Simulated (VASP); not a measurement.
# SiGe2 (P4/mmm) in VASP: relaxation of cell and atoms with PBE

Aim: the relaxation of cell and atoms of SiGe2 with PBE.

Program: VASP 6.6.1. These are calculated values, not measurements. Logs are shortened: lines on timing, memory, paths and dates and some standing lists are left out, and cuts for length are marked.

## (1) The cell of the first run

Symmetry: P4/mmm, No. 123, tetragonal system. The conventional cell has a = 4.272 Å, b = 4.272 Å, c = 3.640 Å, α = 90.00°, β = 90.00°, γ = 90.00°. Within 2.4 Å of Si (site symmetry 4/mmm) lie 2 Ge at 1.82 Å. Ge (site symmetry 4/mmm) has 2 Si at 1.82 Å within 2.4 Å. Ge (site symmetry 4/mmm) has 4 Si at 3.02 Å and 10 Ge at 3.53 to 3.64 Å within 4.0 Å.

The cell was generated, and may not be a known phase.

## (2) Relaxation of cell and atoms, PBE

Contents of INCAR:

```
PREC = Accurate
ENCUT = 500
EDIFF = 1E-7
ISMEAR = 0
SIGMA = 0.2
LREAL = False
LASPH = True
NELM = 120
ALGO = Normal
ISIF = 3
LWAVE = False
LCHARG = False
GGA = PE
IBRION = 2
NSW = 36
EDIFFG = -0.08
GGA_COMPAT = False
NELMIN = 4
```

Contents of KPOINTS:

```
regular mesh
0
Gamma
  5 5 5
```

Contents of POSCAR:

```
SiGe2
1.0
    4.2719651400      0.0000000000      0.0000000000
    0.0000000000      4.2719651400      0.0000000000
    0.0000000000      0.0000000000      3.6400621300
Si Ge
1 2
Direct
    0.5000000000      0.5000000000      0.5000000000
    0.5000000000      0.5000000000      0.0000000000
    0.0000000000      0.0000000000      0.5000000000
```

Potentials or basis: VASP PAW PBE potentials, release 64 (Si, Ge_d).

The run is started by

```sh
> cat potpaw_PBE.64/Si/POTCAR potpaw_PBE.64/Ge_d/POTCAR > POTCAR
> mpirun -np 1 vasp_std > vasp.out
```

OUTCAR:

```text
PREC = Accurate
   ENCUT = 500
   EDIFF = 1E-7
   ISMEAR = 0
   LREAL = False
   LASPH = True
   NELM = 120
   ISIF = 3
   GGA = PE
   IBRION = 2
   NSW = 36
   EDIFFG = -0.08
   NELMIN = 4

 ion  position               nearest neighbor table
   1  0.500  0.500  0.500-   2 1.82   2 1.82   3 3.02   3 3.02   3 3.02   3 3.02
   2  0.500  0.500  0.000-   1 1.82   1 1.82
   3  0.000  0.000  0.500-   1 3.02   1 3.02   1 3.02   1 3.02

  LATTYP: Found a simple tetragonal cell.
 ALAT       =     4.2719651400
 C/A-ratio  =     0.8520814217

  Lattice vectors:

 A1 = (   4.2719651400,   0.0000000000,   0.0000000000)
 A2 = (   0.0000000000,   4.2719651400,   0.0000000000)
 A3 = (   0.0000000000,   0.0000000000,   3.6400621300)

Analysis of symmetry for initial positions (statically):
=====================================================================
 Subroutine PRICEL returns:
 Original cell was already a primitive cell.

 Routine SETGRP: Setting up the symmetry group for a
 simple tetragonal supercell.

 Subroutine GETGRP returns: Found 16 space group operations
 (whereof 16 operations were pure point group operations)
 out of a pool of 16 trial point group operations.

The static configuration has the point symmetry D_4h.

Analysis of symmetry for dynamics (positions and initial velocities):
=====================================================================
 Subroutine PRICEL returns:
 Original cell was already a primitive cell.

 Routine SETGRP: Setting up the symmetry group for a
 simple tetragonal supercell.

 Subroutine GETGRP returns: Found 16 space group operations
 (whereof 16 operations were pure point group operations)
 out of a pool of 16 trial point group operations.

The dynamic configuration has the point symmetry D_4h.

 Subroutine INISYM returns: Found 16 space group operations
 (whereof 16 operations are pure point group operations),
 and found     1 'primitive' translations

----------------------------------------------------------------------------------------

                                     Primitive cell

  volume of cell :      66.4300

  direct lattice vectors                    reciprocal lattice vectors
     4.271965140  0.000000000  0.000000000     0.234084307  0.000000000  0.000000000
     0.000000000  4.271965140  0.000000000     0.000000000  0.234084307  0.000000000
     0.000000000  0.000000000  3.640062130     0.000000000  0.000000000  0.274720586

  length of vectors
     4.271965140  4.271965140  3.640062130     0.234084307  0.234084307  0.274720586

  position of ions in fractional coordinates (direct lattice)
     0.500000000  0.500000000  0.500000000
     0.500000000  0.500000000  0.000000000
     0.000000000  0.000000000  0.500000000

  ion indices of the primitive-cell ions
   primitive index   ion index
                 1           1
                 2           2
                 3           3

----------------------------------------------------------------------------------------

 KPOINTS: regular mesh

Automatic generation of k-mesh.
 Grid dimensions read from file:
 generate k-points for:    5    5    5

 Generating k-lattice:

  Cartesian coordinates                     Fractional coordinates (reciprocal lattice)
     0.046816861  0.000000000  0.000000000     0.200000000  0.000000000  0.000000000
     0.000000000  0.046816861  0.000000000     0.000000000  0.200000000  0.000000000
     0.000000000  0.000000000  0.054944117     0.000000000  0.000000000  0.200000000

  Length of vectors
     0.046816861  0.046816861  0.054944117

  Shift w.r.t. Gamma in fractional coordinates (k-lattice)
     0.000000000  0.000000000  0.000000000

 Subroutine IBZKPT returns following result:
 ===========================================

 Found     18 irreducible k-points:

 Following reciprocal coordinates:
            Coordinates               Weight
  0.000000  0.000000  0.000000      1.000000
  0.200000  0.000000  0.000000      4.000000
  0.400000  0.000000  0.000000      4.000000
  0.200000  0.200000  0.000000      4.000000
  0.400000  0.200000  0.000000      8.000000
  0.400000  0.400000  0.000000      4.000000
[... 10 lines left out ...]
  0.400000  0.200000  0.400000     16.000000
  0.400000  0.400000  0.400000      8.000000
   k-points           NKPTS =     18   k-points in BZ     NKDIM =     18   number of bands    NBANDS=     20
   number of dos      NEDOS =    301   number of ions     NIONS =      3
   total plane-waves  NPLWV =  28672
   dimension x,y,z NGX =    32 NGY =   32 NGZ =   28
   dimension x,y,z NGXF=    64 NGYF=   64 NGZF=   56
   ions per type =               1   2
   NGX,Y,Z   is equivalent  to a cutoff of  12.45, 12.45, 12.79 a.u.
   NGXF,Y,Z  is equivalent  to a cutoff of  24.91, 24.91, 25.58 a.u.
 SYSTEM =  unknown system
   PREC   = accura    normal or accurate (medium, high low for compatibility)
   ISTART =      0    job   : 0-new  1-cont  2-samecut
   ICHARG =      2    charge: 1-file 2-atom 10-const
   ISPIN  =      1    spin polarized calculation?
   LNONCOLLINEAR =      F non collinear calculations
   LSORBIT =      F    spin-orbit coupling
   LASPH  =      T    aspherical Exc in radial PAW
   ENCUT  =  500.0 eV  36.75 Ry    6.06 a.u.   7.79  7.79  6.64*2*pi/ulx,y,z
   NELM   =    120;   NELMIN=  4; NELMDL= -5     # of ELM steps
   EDIFF  = 0.1E-06   stopping-criterion for ELM
   LREAL  =      F    real-space projection
   EDIFFG = -.8E-01   stopping-criterion for IOM
   NSW    =     36    number of steps for IOM
   IBRION =      2    ionic relax: 0-MD 1-quasi-New 2-CG
   NFREE  =      1    steps in history (QN), initial steepest desc. (CG)
   ISIF   =      3    stress and relaxation
   ISYM   =      2    0-nonsym 1-usesym 2-fastsym
   POTIM  = 0.5000    time-step for ionic-motion
   TEBEG  =    0.0;   TEEND  =   0.0 temperature during run
   PSTRESS=    0.0 pullay stress
   NELECT =      32.0000    total number of electrons
   NUPDOWN=      -1.0000    fix difference up-down
   EMIN   =  10.00;   EMAX   =-10.00  energy-range for DOS
   EFERMI =   0.00;   METHOD = LEGACY
   ISMEAR =     0;   SIGMA  =   0.20  broadening in eV -4-tet -1-fermi 0-gaus
   EFERMI_NEDOS =   21; number of points for ismear=-14 and -15
   IALGO  =     38    algorithm
   IMIX   =      4    mixing-type and parameters
     AMIX     =   0.40;   BMIX     =  1.00
     AMIX_MAG =   1.60;   BMIX_MAG =  1.00
  volume/ion in A,a.u.               =      22.14       149.43
  Fermi-wavevector in a.u.,A,eV,Ry     =   1.283325  2.425133 22.407759  1.646924
  Thomas-Fermi vector in A             =   2.415585
   LORBIT       =      0    0 simple, 1 ext, 2 COOP (PROOUT), +10 PAW based schemes
   GGA     = PE    functional components
   LHFCALC =     F    Hartree Fock is set to
   AEXX    =    0.0000 exact exchange contribution
   IVDW    =     0    specifies the selected vdW correction
   LEPSILON=     F    determine dielectric tensor
   LRPA    =     F    only Hartree local field effects (RPA)
 conjugate gradient relaxation of ions
 non-spin polarized calculation
 Gauss-broadening in eV      SIGMA  =   0.20
  energy-cutoff  :      500.00
  volume of cell :       66.43
 maximum number of plane-waves:      1702
 NGX is ok and might be reduce to    32

--------------------------------------- Ionic step        1  -------------------------------------------

 number of electron      31.9999996 magnetization

 Free energy of the ion-electron system (eV)
  ---------------------------------------------------
  ext. energy  EPLUGINS =         0.00000000
  ---------------------------------------------------
  free energy    TOTEN  =        -6.96474851 eV

  energy without entropy =       -6.92917366  energy(sigma->0) =       -6.94696108

------------------------ aborting loop because EDIFF is reached ----------------------------------------

  FORCE on cell =-STRESS in cart. coord.  units (eV):
  Direction    XX          YY          ZZ          XY          YZ          ZX
  --------------------------------------------------------------------------------------
  -------------------------------------------------------------------------------------
  Total       -2.4714394     -2.4714394     45.9369200      0.0000000      0.0000000     -0.0000000
  in kB      -59.6068751    -59.6068751   1107.9196332      0.0000000      0.0000000     -0.0000000
  external PRESSURE =     329.5686276 kB  Pullay stress =       0.0000000 kB
[... 92 lines left out ...]
  FREE ENERGIE OF THE ION-ELECTRON SYSTEM (eV)
  ---------------------------------------------------
  free  energy   TOTEN  =       -11.8973834286 eV

  energy  without entropy=      -11.8794278582  energy(sigma->0) =      -11.88840564

 E-fermi :   3.9067     XC(G=0):  -9.4268

 val. band max:        3.7690802352   @ k =   0.4000   0.0000   0.2000
 cond. band min:       4.1647877099   @ k =   0.4000   0.4000   0.2000
 fundamental gap:      0.3957074747
 Fermi energy:         3.9066997731

 k-point     1 :       0.0000    0.0000    0.0000
  band No.  band energies     occupation
      1     -20.8225      2.00000
      2     -20.8164      2.00000
      3     -20.7664      2.00000
      4     -20.7501      2.00000
      5     -20.7501      2.00000
      6     -20.6252      2.00000
[... 403 lines left out ...]
     19       6.3359      0.00000
     20       9.5994      0.00000

 E-fermi :   4.7305     XC(G=0):  -9.8151

 val. band max:        4.6755153602   @ k =   0.4000   0.4000   0.2000
 cond. band min:       4.7900371481   @ k =   0.4000   0.0000   0.0000
 fundamental gap:      0.1145217879
 Fermi energy:         4.7304610304

 k-point     1 :       0.0000    0.0000    0.0000
  band No.  band energies     occupation
      1     -20.0566      2.00000
      2     -20.0463      2.00000
      3     -20.0044      2.00000
      4     -19.9861      2.00000
      5     -19.9861      2.00000
      6     -19.8493      2.00000
[... 403 lines left out ...]
     19       7.0302      0.00000
     20      10.2960      0.00000

[... ionic steps 4 to 9 ...]

--------------------------------------- Ionic step       10  -------------------------------------------

 number of electron      32.0000057 magnetization

------------------------ aborting loop because EDIFF is reached ----------------------------------------
[... 69 lines left out ...]
--------------------------------------- Ionic step       12  -------------------------------------------

 number of electron      32.0000046 magnetization

 Free energy of the ion-electron system (eV)
  ---------------------------------------------------
  ext. energy  EPLUGINS =         0.00000000
  ---------------------------------------------------
  free energy    TOTEN  =       -12.71714649 eV

  energy without entropy =      -12.68636735  energy(sigma->0) =      -12.70175692

 E-fermi :   5.3615     XC(G=0): -10.1173

 val. band max:        5.3598829984   @ k =   0.2000   0.0000   0.2000
 cond. band min:       5.3677604203   @ k =   0.4000   0.0000   0.2000
 fundamental gap:      0.0078774219
 Fermi energy:         5.3615279278

 k-point     1 :       0.0000    0.0000    0.0000
  band No.  band energies     occupation
      1     -19.4389      2.00000
      2     -19.4244      2.00000
      3     -19.3902      2.00000
      4     -19.3675      2.00000
      5     -19.3675      2.00000
      6     -19.2203      2.00000
[... 433 lines left out ...]
  FREE ENERGIE OF THE ION-ELECTRON SYSTEM (eV)
  ---------------------------------------------------
  free  energy   TOTEN  =       -12.7171464945 eV

  energy  without entropy=      -12.6863673493  energy(sigma->0) =      -12.70175692

 reached required accuracy - stopping structural energy minimisation
```

It took 5.4 min on 1 thread of Intel Xeon (Emerald Rapids), shared host; peak memory 0.18 GiB.

What came out:

```yaml
Free_energy: -12.7171 eV
Relaxed_volume: 21.35 Å³/atom
Relaxed_cell: a = 3.615 Å, b = 3.615 Å, c = 4.900 Å, α = 90.00°, β = 90.00°, γ = 90.00°
Space_group_after_relaxing_to_0.1_Å: P4/mmm (No. 123)
Energy_gained_by_relaxing: 1917.5 meV/atom
Ionic_steps: 12
Pressure_after_relaxing: 0.1 GPa
Band_gap_on_the_k_mesh: zero (bands 16 and 17 overlap by 2.31 eV)
```

The path:
```
step  energy change (eV)  largest force (eV/Å)  pressure (GPa)  volume (Å³)
   1              0.0000                0.0000           32.96        66.43
   2             -2.2488                0.0000          -19.28       106.50
   3             -4.9326                0.0000           -7.07        86.89
   4             -4.9394                0.0000           -6.66        86.31
   5             -4.9405                0.0000           -6.23        85.76
   6             -5.5029                0.0000           -4.74        74.85
   7             -5.6995                0.0000           -2.95        68.54
   8             -5.4797                0.0000            9.24        56.69
   9             -5.7474                0.0000           -1.24        65.41
  10             -5.7511                0.0000           -0.29        64.19
  11             -5.7510                0.0000           -0.61        64.60
  12             -5.7524                0.0000            0.08        64.05
```

Final structure:
```cif
data_structure
_symmetry_space_group_name_H-M 'P 1'
_symmetry_Int_Tables_number 1
_cell_length_a 3.6153
_cell_length_b 3.6153
_cell_length_c 4.9000
_cell_angle_alpha 90.000
_cell_angle_beta 90.000
_cell_angle_gamma 90.000
_cell_volume 64.05
loop_
_atom_site_label
_atom_site_type_symbol
_atom_site_fract_x
_atom_site_fract_y
_atom_site_fract_z
_atom_site_occupancy
Si1 Si 0.50000 0.50000 0.50000 1
Ge1 Ge 0.50000 0.50000 0.00000 1
Ge2 Ge 0.00000 0.00000 0.50000 1
```

Caveat: a cell axis changed by over 15 % at a fixed basis, so the end point is rough.
